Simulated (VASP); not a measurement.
# Al12O in VASP: further runs

Runs on Al12O. Level: LDA. Tasks: single point.

Program: VASP 6.6.1. These are calculated values, not measurements. Logs are shortened: lines on timing, memory, paths and dates and some standing lists are left out, and cuts for length are marked.

## Step 1: The cell of the first run

The cell holds a slab with vacuum, 13 atoms: a = 5.634 Å, b = 5.634 Å, c = 19.604 Å, α = 90.00°, β = 90.00°, γ = 90.00°.

## Step 2: Single point, LDA

File INCAR:

```
SYSTEM = Al12O
PREC = Accurate ; ENCUT = 520
EDIFF = 1E-6 ; ISMEAR = 0
SIGMA = 0.1 ; LREAL = .False.
LASPH = .True. ; NELM = 80
ALGO = Normal ; ISIF = 2
LWAVE = .False. ; LCHARG = .True.
LDIPOL = .True. ; IDIPOL = 3
DIPOL = 0.5 0.5 0.320 ; GGA = CA
LELF = .True. ; LVHAR = .True.
LVACPOTAV = .True. ; NBANDS = 33
```

File KPOINTS:

```
Automatic mesh
0
Gamma
  5 5 1
  0 0 0
```

File POSCAR:

```
Al12O
1.0
    5.6336864732      0.0000000000      0.0000000000
    0.0000000000      5.6336864732      0.0000000000
    0.0000000000      0.0000000000     19.6042971194
Al O
12 1
Direct
    0.2500000000      0.2500000000      0.2040368994
    0.2500000000      0.7500000000      0.2040368994
    0.7500000000      0.2500000000      0.2040368994
    0.7500000000      0.7500000000      0.2040368994
    0.0000000000      0.0000000000      0.3086956408
    0.0000000000      0.5000000000      0.3086956408
    0.5000000000      0.0000000000      0.3086956408
    0.5000000000      0.5000000000      0.3086956408
    0.2500000000      0.2500000000      0.4133939141
    0.2500000000      0.7500000000      0.4133939141
    0.7500000000      0.2500000000      0.4133939141
    0.7500000000      0.7500000000      0.4133939141
    0.4166666667      0.5000000000      0.4503098162
```

Potentials or basis: VASP PAW LDA potentials, release 64 (Al, O).

Started as:

```
cat potpaw_LDA.64/Al/POTCAR potpaw_LDA.64/O/POTCAR > POTCAR
mpirun -np 1 vasp_std > vasp.out
```

OUTCAR:

```text
SYSTEM = Al12O
   PREC = Accurate
   ENCUT = 520
   EDIFF = 1E-6
   ISMEAR = 0
   LREAL = .False.
   LASPH = .True.
   NELM = 80
   ISIF = 2
   GGA = CA

 ion  position               nearest neighbor table
   1  0.250  0.250  0.204-   2 2.82   3 2.82   2 2.82   3 2.82   7 2.86   8 2.86   5 2.86   6 2.86

   2  0.250  0.750  0.204-   1 2.82   4 2.82   1 2.82   4 2.82   7 2.86   8 2.86   5 2.86   6 2.86

   3  0.750  0.250  0.204-   1 2.82   4 2.82   4 2.82   1 2.82   7 2.86   8 2.86   5 2.86   6 2.86
[... 4 lines left out ...]
                            11 2.86  12 2.86   9 2.86  10 2.86
   6  0.000  0.500  0.309-   5 2.82   8 2.82   5 2.82   8 2.82   1 2.86   2 2.86   3 2.86   4 2.86
                            11 2.86  12 2.86   9 2.86  10 2.86
   7  0.500  0.000  0.309-   5 2.82   8 2.82   8 2.82   5 2.82   1 2.86   2 2.86   3 2.86   4 2.86
                            11 2.86  12 2.86   9 2.86  10 2.86
   8  0.500  0.500  0.309-   6 2.82   7 2.82   7 2.82   6 2.82   1 2.86   2 2.86   3 2.86   4 2.86
                            11 2.86  12 2.86   9 2.86  10 2.86
   9  0.250  0.250  0.413-  13 1.84  11 2.82  10 2.82  10 2.82  11 2.82   6 2.86   7 2.86   8 2.86
                             5 2.86
  10  0.250  0.750  0.413-  13 1.84  12 2.82   9 2.82   9 2.82  12 2.82   6 2.86   7 2.86   8 2.86
                             5 2.86
  11  0.750  0.250  0.413-  13 2.46  12 2.82   9 2.82  12 2.82   9 2.82   6 2.86   7 2.86   8 2.86
                             5 2.86
  12  0.750  0.750  0.413-  13 2.46  11 2.82  10 2.82  11 2.82  10 2.82   6 2.86   7 2.86   8 2.86
                             5 2.86
  13  0.417  0.500  0.450-   9 1.84  10 1.84  11 2.46  12 2.46

  LATTYP: Found a simple tetragonal cell.
 ALAT       =     5.6336864732
 C/A-ratio  =     3.4798346008

  Lattice vectors:

 A1 = (   5.6336864732,   0.0000000000,   0.0000000000)
 A2 = (   0.0000000000,   5.6336864732,   0.0000000000)
 A3 = (   0.0000000000,   0.0000000000,  19.6042971194)

Analysis of symmetry for initial positions (statically):
=====================================================================
 Subroutine PRICEL returns:
 Original cell was already a primitive cell.

 Routine SETGRP: Setting up the symmetry group for a
 simple tetragonal supercell.

 Subroutine GETGRP returns: Found  2 space group operations
 (whereof  2 operations were pure point group operations)
 out of a pool of 16 trial point group operations.

The static configuration has the point symmetry C_1h.

Analysis of symmetry for dynamics (positions and initial velocities):
=====================================================================
 Subroutine PRICEL returns:
 Original cell was already a primitive cell.

 Routine SETGRP: Setting up the symmetry group for a
 simple tetragonal supercell.

 Subroutine GETGRP returns: Found  2 space group operations
 (whereof  2 operations were pure point group operations)
 out of a pool of 16 trial point group operations.

The dynamic configuration has the point symmetry C_1h.

 Subroutine INISYM returns: Found  2 space group operations
 (whereof  2 operations are pure point group operations),
 and found     1 'primitive' translations

----------------------------------------------------------------------------------------

                                     Primitive cell

  volume of cell :     622.2095

  direct lattice vectors                    reciprocal lattice vectors
     5.633686473  0.000000000  0.000000000     0.177503666  0.000000000  0.000000000
     0.000000000  5.633686473  0.000000000     0.000000000  0.177503666  0.000000000
     0.000000000  0.000000000 19.604297119     0.000000000  0.000000000  0.051009225

  length of vectors
     5.633686473  5.633686473 19.604297119     0.177503666  0.177503666  0.051009225

  position of ions in fractional coordinates (direct lattice)
     0.250000000  0.250000000  0.204036899
     0.250000000  0.750000000  0.204036899
     0.750000000  0.250000000  0.204036899
     0.750000000  0.750000000  0.204036899
     0.000000000  0.000000000  0.308695641
     0.000000000  0.500000000  0.308695641
     0.500000000  0.000000000  0.308695641
     0.500000000  0.500000000  0.308695641
     0.250000000  0.250000000  0.413393914
     0.250000000  0.750000000  0.413393914
     0.750000000  0.250000000  0.413393914
     0.750000000  0.750000000  0.413393914
     0.416666667  0.500000000  0.450309816

[... 35 lines left out ...]
     0.000000000  0.000000000  0.000000000

 Subroutine IBZKPT returns following result:
 ===========================================

 Found      9 irreducible k-points:

 Following reciprocal coordinates:
            Coordinates               Weight
  0.000000  0.000000  0.000000      1.000000
  0.200000  0.000000  0.000000      2.000000
  0.000000  0.200000  0.000000      2.000000
  0.400000  0.000000  0.000000      2.000000
  0.000000  0.400000  0.000000      2.000000
  0.200000  0.200000  0.000000      4.000000
  0.400000  0.200000  0.000000      4.000000
 -0.200000  0.400000  0.000000      4.000000
  0.400000  0.400000  0.000000      4.000000
   k-points           NKPTS =      9   k-points in BZ     NKDIM =      9   number of bands    NBANDS=     33
   number of dos      NEDOS =    301   number of ions     NIONS =     13
   total plane-waves  NPLWV = 264600
   dimension x,y,z NGX =    42 NGY =   42 NGZ =  150
   dimension x,y,z NGXF=    84 NGYF=   84 NGZF=  300
   ions per type =              12   1
   NGX,Y,Z   is equivalent  to a cutoff of  12.39, 12.39, 12.72 a.u.
   NGXF,Y,Z  is equivalent  to a cutoff of  24.79, 24.79, 25.44 a.u.
 SYSTEM =  Al12O
   PREC   = accura    normal or accurate (medium, high low for compatibility)
   ISTART =      0    job   : 0-new  1-cont  2-samecut
   ICHARG =      2    charge: 1-file 2-atom 10-const
   ISPIN  =      1    spin polarized calculation?
   LNONCOLLINEAR =      F non collinear calculations
   LSORBIT =      F    spin-orbit coupling
   LASPH  =      T    aspherical Exc in radial PAW
   ENCUT  =  520.0 eV  38.22 Ry    6.18 a.u.  10.47 10.47 36.45*2*pi/ulx,y,z
   NELM   =     80;   NELMIN=  2; NELMDL= -5     # of ELM steps
   EDIFF  = 0.1E-05   stopping-criterion for ELM
   LREAL  =      F    real-space projection
   EDIFFG = 0.1E-04   stopping-criterion for IOM
   NSW    =      0    number of steps for IOM
   IBRION =     -1    ionic relax: 0-MD 1-quasi-New 2-CG
   NFREE  =      0    steps in history (QN), initial steepest desc. (CG)
   ISIF   =      2    stress and relaxation
   ISYM   =      2    0-nonsym 1-usesym 2-fastsym
   POTIM  = 0.5000    time-step for ionic-motion
   TEBEG  =    0.0;   TEEND  =   0.0 temperature during run
   PSTRESS=    0.0 pullay stress
   NELECT =      42.0000    total number of electrons
   NUPDOWN=      -1.0000    fix difference up-down
   EMIN   =  10.00;   EMAX   =-10.00  energy-range for DOS
   EFERMI =   0.00;   METHOD = LEGACY
   ISMEAR =     0;   SIGMA  =   0.10  broadening in eV -4-tet -1-fermi 0-gaus
   EFERMI_NEDOS =   21; number of points for ismear=-14 and -15
   IALGO  =     38    algorithm
   IMIX   =      4    mixing-type and parameters
     AMIX     =   0.40;   BMIX     =  1.00
     AMIX_MAG =   1.60;   BMIX_MAG =  1.00
  volume/ion in A,a.u.               =      47.86       322.99
  Fermi-wavevector in a.u.,A,eV,Ry     =   0.666570  1.259635  6.045279  0.444315
  Thomas-Fermi vector in A             =   1.740912
   LORBIT       =      0    0 simple, 1 ext, 2 COOP (PROOUT), +10 PAW based schemes
   GGA     = CA    functional components
   LHFCALC =     F    Hartree Fock is set to
   AEXX    =    0.0000 exact exchange contribution
   IVDW    =     0    specifies the selected vdW correction
   LEPSILON=     F    determine dielectric tensor
   LRPA    =     F    only Hartree local field effects (RPA)
 non-spin polarized calculation
 Gauss-broadening in eV      SIGMA  =   0.10
  energy-cutoff  :      520.00
  volume of cell :      622.21
 maximum number of plane-waves:     16799
 NGX is ok and might be reduce to    42

 dipolmoment           0.000000      0.000000     -0.142042 electrons x Angstroem

 number of electron      41.9999996 magnetization

 dipolmoment           0.000000      0.000000      0.013074 electrons x Angstroem

 Free energy of the ion-electron system (eV)
  ---------------------------------------------------
  ext. energy  EPLUGINS =         0.00000000
  ---------------------------------------------------
  free energy    TOTEN  =       -54.85538358 eV

  energy without entropy =      -54.83409921  energy(sigma->0) =      -54.84474139

 E-fermi :  -0.5089     XC(G=0):  -4.3734

 val. band max:       -0.5393311345   @ k =   0.2000   0.2000   0.0000
 cond. band min:      -0.4400466009   @ k =   0.2000   0.0000   0.0000
 fundamental gap:      0.0992845336
 Fermi energy:        -0.5088705426

 k-point     1 :       0.0000    0.0000    0.0000
  band No.  band energies     occupation
      1     -19.7063      2.00000
      2     -10.8367      2.00000
      3      -8.5520      2.00000
      4      -7.5183      2.00000
      5      -7.1313      2.00000
      6      -6.5019      2.00000
[... 313 lines left out ...]
     32       2.7748      0.00000
     33       2.8543      0.00000

------------------------ aborting loop because EDIFF is reached ----------------------------------------

  FORCE on cell =-STRESS in cart. coord.  units (eV):
  Direction    XX          YY          ZZ          XY          YZ          ZX
  --------------------------------------------------------------------------------------
  -------------------------------------------------------------------------------------
  Total       -8.5456528    -10.6994659      1.0917871      0.0000000      0.0000000     -0.9187867
  in kB      -22.0048900    -27.5509170      2.8113305      0.0000000      0.0000000     -2.3658580
  external PRESSURE =     -15.5814922 kB  Pullay stress =       0.0000000 kB

 VOLUME and BASIS-vectors are now :
 -----------------------------------------------------------------------------
  energy-cutoff  :      520.00
  volume of cell :      622.21
      direct lattice vectors                 reciprocal lattice vectors
     5.633686473  0.000000000  0.000000000     0.177503666  0.000000000  0.000000000
     0.000000000  5.633686473  0.000000000     0.000000000  0.177503666  0.000000000
     0.000000000  0.000000000 19.604297119     0.000000000  0.000000000  0.051009225

 POSITION                                       TOTAL-FORCE (eV/Angst)
 -----------------------------------------------------------------------------------
      1.40842      1.40842      4.00000         0.001799     -0.021376     -0.013159
      1.40842      4.22526      4.00000         0.001799      0.021376     -0.013159
      4.22526      1.40842      4.00000        -0.000443      0.009529      0.015080
      4.22526      4.22526      4.00000        -0.000443     -0.009529      0.015080
      0.00000      0.00000      6.05176        -0.029334      0.000000     -0.253565
      0.00000      2.81684      6.05176        -0.001507      0.000000     -0.014284
      2.81684      0.00000      6.05176         0.085284      0.000000      0.132981
      2.81684      2.81684      6.05176         0.187095      0.000000     -0.398152
      1.40842      1.40842      8.10430        -0.089131     -0.117990      0.248391
      1.40842      4.22526      8.10430        -0.089131      0.117990      0.248391
      4.22526      1.40842      8.10430         0.251274     -0.105500     -0.011779
      4.22526      4.22526      8.10430         0.251274      0.105500     -0.011779
      2.34737      2.81684      8.82801        -0.568535      0.000000      0.055953
 -----------------------------------------------------------------------------------
    total drift:                                0.000031     -0.000000     -0.000520

  FREE ENERGIE OF THE ION-ELECTRON SYSTEM (eV)
  ---------------------------------------------------
  free  energy   TOTEN  =       -54.8553835758 eV

  energy  without entropy=      -54.8340992135  energy(sigma->0) =      -54.84474139

 vacuum level on the upper side and lower side of the slab         4.159         4.084
```

Run time: 6 min. Hardware: 1 thread of Intel Xeon Platinum 8259CL at 2.50GHz (Skylake/Cascade Lake), shared host; peak memory 0.49 GiB.

What came out:

| Property | Result |
| --- | --- |
| Free energy | -54.8554 eV |
| Largest force | 0.571 eV/Å |
| Band gap on the k mesh | zero (bands 21 and 22 overlap by 0.75 eV) |

Forces on the atoms (eV/Å):
```
Al   0.002 -0.021 -0.013
Al   0.002  0.021 -0.013
Al   0.000  0.010  0.015
Al   0.000 -0.010  0.015
Al  -0.029  0.000 -0.254
Al  -0.002  0.000 -0.014
Al   0.085  0.000  0.133
Al   0.187  0.000 -0.398
Al  -0.089 -0.118  0.248
Al  -0.089  0.118  0.248
Al   0.251 -0.105 -0.012
Al   0.251  0.105 -0.012
O   -0.569  0.000  0.056
```

Levels at points of the mesh, in eV from the Fermi level:
| k point | band 17 | band 18 | band 19 | band 20 | band 21 | band 22 | band 23 | band 24 | band 25 | band 26 |
| --- | --- | --- | --- | --- | --- | --- | --- | --- | --- | --- |
| (0.00, 0.00, 0.00) | -1.84 | -1.58 | -0.84 | -0.54 | -0.46 | -0.30 | -0.13 | 0.41 | 0.56 | 1.00 |

## Step 3: Single point, LDA

File INCAR:

```
PREC = Accurate
ENCUT = 520
EDIFF = 1E-6
ISMEAR = 0
SIGMA = 0.1
LREAL = F
LASPH = T
NELM = 80
ALGO = Normal
ISIF = 2
LWAVE = F
LCHARG = F
LDIPOL = T
IDIPOL = 3
DIPOL = 0.5 0.5 0.320
NBANDS = 33
```

File KPOINTS:

```
Automatic mesh
0
Gamma
  5 5 1
```

POSCAR: that of step 2 with these lines changed.

```diff
@@ -20,2 +20,2 @@
     0.7500000000      0.7500000000      0.4133939141
-    0.4166666667      0.5000000000      0.4503098162
+    0.3333333333      0.5000000000      0.4609840566
```

Potentials or basis: VASP PAW LDA potentials, release 64 (Al, O).

Started as:

```
cat potpaw_LDA.64/Al/POTCAR potpaw_LDA.64/O/POTCAR > POTCAR
mpirun -np 1 vasp_std > vasp.out
```

It took 5.8 min on 1 thread of Intel Xeon Platinum 8259CL at 2.50GHz (Skylake/Cascade Lake), shared host; peak memory 0.49 GiB.

It converged, with:

```
Free energy            : -55.0646 eV
Largest force          : 0.377 eV/Å
Band gap on the k mesh : zero (bands 21 and 22 overlap by 0.85 eV)
```

Forces on the atoms (eV/Å):
```
Al   0.009 -0.025  0.041
Al   0.009  0.025  0.041
Al  -0.004  0.018  0.041
Al  -0.004 -0.018  0.041
Al  -0.112  0.000 -0.126
Al   0.012  0.000 -0.145
Al   0.125  0.000  0.082
Al   0.135  0.000 -0.270
Al  -0.165 -0.237  0.242
Al  -0.165  0.237  0.242
Al   0.204 -0.173 -0.145
Al   0.204  0.173 -0.145
O   -0.248  0.000  0.099
```

Levels at points of the mesh, in eV from the Fermi level:
```csv
k point,band 17,band 18,band 19,band 20,band 21,band 22,band 23,band 24,band 25,band 26
"(0.00, 0.00, 0.00)",-1.73,-1.57,-0.77,-0.51,-0.31,-0.29,-0.02,0.11,0.53,1.23
```

The gap in the log of VASP goes by the Fermi energy; the results here count the filled bands.